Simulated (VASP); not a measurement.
# P (Pm-3m) in VASP: relaxation of cell and atoms with PBEsol+D3(BJ)

Aim: the relaxation of cell and atoms of P with PBEsol+D3(BJ).

Everything below comes from runs of VASP 6.6.1. Logs are shortened: lines on timing, memory, paths and dates and some standing lists are left out, and cuts for length are marked.

## (1) The cell of the first run

Symmetry: Pm-3m, No. 221, cubic system. Conventional cell: a = 2.221 Å, b = 2.221 Å, c = 2.221 Å, α = 90.00°, β = 90.00°, γ = 90.00°. P (site symmetry m-3m) has 6 P at 2.22 Å within 2.9 Å.

This isn't the form of P at room conditions, which is orthorhombic.

## (2) Relaxation of cell and atoms, PBEsol+D3(BJ), target pressure 1e-06 GPa, at which the enthalpy is minimised

INCAR

```
PREC     = Accurate       # precision mode
ENCUT    = 500            # plane-wave cutoff, eV
EDIFF    = 1E-7           # SCF threshold, eV
ISMEAR   = 0              # smearing method
SIGMA    = 0.1            # smearing width, eV
LREAL    = False          # projectors in reciprocal space
LASPH    = True           # aspherical terms in the spheres
NELM     = 120            # most SCF steps
ALGO     = Normal         # electronic algorithm
ISIF     = 3              # what is computed and relaxed
LWAVE    = False          # write WAVECAR
LCHARG   = False          # write CHGCAR
GGA      = PS             # functional
IVDW     = 12             # dispersion correction
IBRION   = 2              # ionic algorithm
NSW      = 70             # ionic steps
EDIFFG   = -0.004         # ionic threshold
PSTRESS  = 9.999999999999999e-06
GGA_COMPAT= False        
NELMIN   = 4
```

KPOINTS

```
Automatic mesh
0
Gamma
  20 20 20
```

POSCAR

```
P
1.0
    2.2214642365      0.0000000000      0.0000000000
    0.0000000000      2.2214642365      0.0000000000
    0.0000000000      0.0000000000      2.2214642365
P
1
Direct
    0.0000000000      0.0000000000      0.0000000000
```

Potentials or basis: VASP PAW PBE potentials, release 64 (P).

Command:

```
cat potpaw_PBE.64/P/POTCAR > POTCAR
mpirun -np 1 vasp_std > vasp.out
```

OUTCAR:

```text
PREC = Accurate
   ENCUT = 500
   EDIFF = 1E-7
   ISMEAR = 0
   LREAL = False
   LASPH = True
   NELM = 120
   ISIF = 3
   GGA = PS
   IVDW = 12
   IBRION = 2
   NSW = 70
   EDIFFG = -0.004
   PSTRESS = 9.999999999999999e-06
   NELMIN = 4
 IVDW          = 12

 ion  position               nearest neighbor table
   1  0.000  0.000  0.000-

  LATTYP: Found a simple cubic cell.
 ALAT       =     2.2214642365

  Lattice vectors:

 A1 = (   2.2214642365,   0.0000000000,   0.0000000000)
 A2 = (   0.0000000000,   2.2214642365,   0.0000000000)
 A3 = (   0.0000000000,   0.0000000000,   2.2214642365)

Analysis of symmetry for initial positions (statically):
=====================================================================
 Subroutine PRICEL returns:
 Original cell was already a primitive cell.

 Routine SETGRP: Setting up the symmetry group for a
 simple cubic supercell.

 Subroutine GETGRP returns: Found 48 space group operations
 (whereof 48 operations were pure point group operations)
 out of a pool of 48 trial point group operations.

The static configuration has the point symmetry O_h .

Analysis of symmetry for dynamics (positions and initial velocities):
=====================================================================
 Subroutine PRICEL returns:
 Original cell was already a primitive cell.

 Routine SETGRP: Setting up the symmetry group for a
 simple cubic supercell.

 Subroutine GETGRP returns: Found 48 space group operations
 (whereof 48 operations were pure point group operations)
 out of a pool of 48 trial point group operations.

The dynamic configuration has the point symmetry O_h .

 Subroutine INISYM returns: Found 48 space group operations
 (whereof 48 operations are pure point group operations),
 and found     1 'primitive' translations

----------------------------------------------------------------------------------------

                                     Primitive cell

  volume of cell :      10.9627

  direct lattice vectors                    reciprocal lattice vectors
     2.221464237  0.000000000  0.000000000     0.450153544  0.000000000  0.000000000
     0.000000000  2.221464237  0.000000000     0.000000000  0.450153544  0.000000000
     0.000000000  0.000000000  2.221464237     0.000000000  0.000000000  0.450153544

  length of vectors
     2.221464237  2.221464237  2.221464237     0.450153544  0.450153544  0.450153544

  position of ions in fractional coordinates (direct lattice)
     0.000000000  0.000000000  0.000000000

  ion indices of the primitive-cell ions
   primitive index   ion index
                 1           1

----------------------------------------------------------------------------------------

 KPOINTS: Automatic mesh

Automatic generation of k-mesh.
 Grid dimensions read from file:
 generate k-points for:   20   20   20

 Generating k-lattice:

  Cartesian coordinates                     Fractional coordinates (reciprocal lattice)
     0.022507677  0.000000000  0.000000000     0.050000000  0.000000000  0.000000000
     0.000000000  0.022507677  0.000000000     0.000000000  0.050000000  0.000000000
     0.000000000  0.000000000  0.022507677     0.000000000  0.000000000  0.050000000

  Length of vectors
     0.022507677  0.022507677  0.022507677

  Shift w.r.t. Gamma in fractional coordinates (k-lattice)
     0.000000000  0.000000000  0.000000000

 Subroutine IBZKPT returns following result:
 ===========================================

 Found    286 irreducible k-points:

 Following reciprocal coordinates:
            Coordinates               Weight
  0.000000  0.000000  0.000000      1.000000
  0.050000  0.000000  0.000000      6.000000
  0.100000  0.000000  0.000000      6.000000
  0.150000  0.000000  0.000000      6.000000
  0.200000  0.000000  0.000000      6.000000
  0.250000  0.000000  0.000000      6.000000
[... 16 lines left out ...]
  0.150000  0.100000  0.000000     24.000000
  0.200000  0.100000  0.000000     24.000000
 [... further k-points ...]
   k-points           NKPTS =    286   k-points in BZ     NKDIM =    286   number of bands    NBANDS=      6
   number of dos      NEDOS =    301   number of ions     NIONS =      1
   total plane-waves  NPLWV =   4096
   dimension x,y,z NGX =    16 NGY =   16 NGZ =   16
   dimension x,y,z NGXF=    32 NGYF=   32 NGZF=   32
   ions per type =               1
   NGX,Y,Z   is equivalent  to a cutoff of  11.97, 11.97, 11.97 a.u.
   NGXF,Y,Z  is equivalent  to a cutoff of  23.95, 23.95, 23.95 a.u.
 SYSTEM =  unknown system
   PREC   = accura    normal or accurate (medium, high low for compatibility)
   ISTART =      0    job   : 0-new  1-cont  2-samecut
   ICHARG =      2    charge: 1-file 2-atom 10-const
   ISPIN  =      1    spin polarized calculation?
   LNONCOLLINEAR =      F non collinear calculations
   LSORBIT =      F    spin-orbit coupling
   LASPH  =      T    aspherical Exc in radial PAW
   ENCUT  =  500.0 eV  36.75 Ry    6.06 a.u.   4.05  4.05  4.05*2*pi/ulx,y,z
   NELM   =    120;   NELMIN=  4; NELMDL= -5     # of ELM steps
   EDIFF  = 0.1E-06   stopping-criterion for ELM
   LREAL  =      F    real-space projection
   EDIFFG = -.4E-02   stopping-criterion for IOM
   NSW    =     70    number of steps for IOM
   IBRION =      2    ionic relax: 0-MD 1-quasi-New 2-CG
   NFREE  =      1    steps in history (QN), initial steepest desc. (CG)
   ISIF   =      3    stress and relaxation
   ISYM   =      2    0-nonsym 1-usesym 2-fastsym
   POTIM  = 0.5000    time-step for ionic-motion
   TEBEG  =    0.0;   TEEND  =   0.0 temperature during run
   PSTRESS=    0.0 pullay stress
   NELECT =       5.0000    total number of electrons
   NUPDOWN=      -1.0000    fix difference up-down
   EMIN   =  10.00;   EMAX   =-10.00  energy-range for DOS
   EFERMI =   0.00;   METHOD = LEGACY
   ISMEAR =     0;   SIGMA  =   0.10  broadening in eV -4-tet -1-fermi 0-gaus
   EFERMI_NEDOS =   21; number of points for ismear=-14 and -15
   IALGO  =     38    algorithm
   IMIX   =      4    mixing-type and parameters
     AMIX     =   0.40;   BMIX     =  1.00
     AMIX_MAG =   1.60;   BMIX_MAG =  1.00
  volume/ion in A,a.u.               =      10.96        73.98
  Fermi-wavevector in a.u.,A,eV,Ry     =   1.260159  2.381356 21.606077  1.588002
  Thomas-Fermi vector in A             =   2.393683
   LORBIT       =      0    0 simple, 1 ext, 2 COOP (PROOUT), +10 PAW based schemes
   GGA     = PS    functional components
   LHFCALC =     F    Hartree Fock is set to
   AEXX    =    0.0000 exact exchange contribution
   IVDW    =    12    specifies the selected vdW correction
   LEPSILON=     F    determine dielectric tensor
   LRPA    =     F    only Hartree local field effects (RPA)
 conjugate gradient relaxation of ions
 non-spin polarized calculation
 Gauss-broadening in eV      SIGMA  =   0.10
  energy-cutoff  :      500.00
  volume of cell :       10.96
 maximum number of plane-waves:       292
   NGX =  9   NGY =  9   NGZ =  9

--------------------------------------- Ionic step        1  -------------------------------------------

 number of electron       5.0000003 magnetization

 Free energy of the ion-electron system (eV)
  ---------------------------------------------------
  ext. energy  EPLUGINS =         0.00000000
  ---------------------------------------------------
  free energy    TOTEN  =        -5.31167319 eV

  energy without entropy =       -5.30929891  energy(sigma->0) =       -5.31048605

------------------------ aborting loop because EDIFF is reached ----------------------------------------

 Edisp (eV)   -0.52060

 E8    (eV) :    -0.3095
[... 32 lines left out ...]
--------------------------------------- Ionic step        2  -------------------------------------------

 number of electron       5.0000005 magnetization

 E-fermi :   7.5092     XC(G=0): -10.7040

 val. band max:        7.5038890094   @ k =   0.2500   0.2000   0.2000
 cond. band min:       7.5132437809   @ k =   0.2000   0.2000   0.0500
 fundamental gap:      0.0093547715
 Fermi energy:         7.5092449695

 k-point     1 :       0.0000    0.0000    0.0000
  band No.  band energies     occupation
      1      -7.5269      2.00000
      2      11.6734      0.00000
      3      11.6734      0.00000
      4      11.6734      0.00000
      5      14.4979      0.00000
      6      14.4979      0.00000
[... 199 lines left out ...]
 k-point    24 :       0.2000    0.1000    0.0000
  band No.  band energies     occupation
      1      -6.5381      2.00000
      2       6.4404      2.00000
      3      10.1208      0.00000
      4      12.4098      0.00000
      5      16.3989      0.00000
      6      19.5227      0.00000

 [... further k-points ...]

------------------------ aborting loop because EDIFF is reached ----------------------------------------

 Edisp (eV)   -0.33050

 E8    (eV) :    -0.1959
[... 69 lines left out ...]
  energy  without entropy=       -6.1724574858  energy(sigma->0) =       -6.17360932

  enthalpy is  TOTEN    =        -6.1747610755 eV   P V=        0.0000000862

[... ionic steps 4 to 17 ...]

--------------------------------------- Ionic step       18  -------------------------------------------

 number of electron       5.0000002 magnetization

------------------------ aborting loop because EDIFF is reached ----------------------------------------
[... 77 lines left out ...]
--------------------------------------- Ionic step       20  -------------------------------------------

 number of electron       5.0000002 magnetization

 Free energy of the ion-electron system (eV)
  ---------------------------------------------------
  ext. energy  EPLUGINS =         0.00000000
  ---------------------------------------------------
  free energy    TOTEN  =        -5.76199824 eV

  energy without entropy =       -5.75966943  energy(sigma->0) =       -5.76083384

 E-fermi :  10.5947     XC(G=0): -11.6339

 val. band max:       10.5877124418   @ k =   0.2000   0.2000   0.0500
 cond. band min:      10.6186546852   @ k =   0.1500   0.1500   0.0500
 fundamental gap:      0.0309422434
 Fermi energy:        10.5946679070

 k-point     1 :       0.0000    0.0000    0.0000
  band No.  band energies     occupation
      1      -6.6746      2.00000
      2      15.7912      0.00000
      3      15.7912      0.00000
      4      15.7912      0.00000
      5      17.2102      0.00000
      6      17.2102      0.00000
[... 199 lines left out ...]
 k-point    24 :       0.2000    0.1000    0.0000
  band No.  band energies     occupation
      1      -5.4844      2.00000
      2       9.0691      2.00000
      3      13.5584      0.00000
      4      16.7275      0.00000
      5      19.8907      0.00000
      6      24.0021      0.00000

 [... further k-points ...]

------------------------ aborting loop because EDIFF is reached ----------------------------------------

 Edisp (eV)   -0.41297

 E8    (eV) :    -0.2450
[... 28 lines left out ...]
  energy  without entropy=       -6.1726422697  energy(sigma->0) =       -6.17380667

  enthalpy is  TOTEN    =        -6.1749709912 eV   P V=        0.0000000857

 reached required accuracy - stopping structural energy minimisation
```

Run time: 40 s. Hardware: 1 thread of Intel Xeon 8481C, shared host; peak memory 0.13 GiB.

What came out:

```yaml
Free_energy: -6.1750 eV
Relaxed_volume: 13.73 Å³/atom
Relaxed_cell: a = 2.394 Å, b = 2.394 Å, c = 2.394 Å, α = 90.00°, β = 90.00°, γ = 90.00°
Space_group_after_relaxing_to_0.1_Å: Pm-3m (No. 221)
Energy_change_on_relaxing_the_run_minimises_the_enthalpy: -342.7 meV/atom
Ionic_steps: 20
Pressure_after_relaxing: 0.0 GPa
Band_gap_on_the_k_mesh: zero (an odd number of electrons rules out a gap without spin polarisation)
Dispersion_energy_per_atom: -0.413 eV
```

The path:
```tsv
step	energy change (eV)	largest force (eV/Å)	pressure (GPa)	volume (Å³)
1	0.0000	0.0000	48.12	10.96
2	-0.1162	0.0000	-17.93	17.06
3	-0.3425	0.0000	-0.78	13.81
4	-0.3427	0.0000	-0.22	13.75
5	-0.3427	0.0000	0.34	13.69
6	-0.3427	0.0000	0.34	13.69
7	-0.3427	0.0000	0.33	13.69
8	-0.3427	0.0000	0.32	13.69
9	-0.3427	0.0000	0.32	13.69
10	-0.3427	0.0000	0.32	13.69
11	-0.3427	0.0000	0.32	13.69
12	-0.3427	0.0000	0.32	13.69
13	-0.3427	0.0000	0.32	13.69
14	-0.3427	0.0000	0.31	13.69
15	-0.3427	0.0000	0.30	13.69
16	-0.3427	0.0000	0.28	13.70
17	-0.3427	0.0000	0.23	13.70
18	-0.3427	0.0000	0.13	13.71
19	-0.3427	0.0000	-0.07	13.73
20	-0.3427	0.0000	0.00	13.73
```

Final structure:
```
CELL_PARAMETERS angstrom
2.39435 0.00000 0.00000
0.00000 2.39435 0.00000
0.00000 0.00000 2.39435
ATOMIC_POSITIONS crystal
P 0.00000 0.00000 0.00000
```

Levels at points of the mesh, in eV from the Fermi level:
| k point | band 1 | band 2 | band 3 | band 4 | band 5 | band 6 |
| --- | --- | --- | --- | --- | --- | --- |
| (0.00, 0.00, 0.00) | -17.27 | 5.20 | 5.20 | 5.20 | 6.62 | 6.62 |
| (0.50, 0.00, 0.00) | -12.61 | -9.38 | 8.29 | 8.29 | 9.34 | 14.48 |
| (0.50, 0.50, 0.00) | -7.53 | -5.71 | -5.71 | 0.37 | 11.16 | 17.19 |
| (0.50, 0.50, 0.50) | -2.37 | -2.37 | -2.37 | -1.07 | 4.29 | 4.29 |

Caveat: the cell is relaxed towards a set pressure, so the run minimises the enthalpy, not the energy; the volume moved by over 15 % at a fixed basis, so the end points are rough; the PAW data sets were made with another functional, which shifts forces and pressure a little; an odd number of electrons without spin polarisation forces a metal; a magnetic or distorted state may lie lower.

The gap in the log of VASP goes by the Fermi energy; the results here count the filled bands.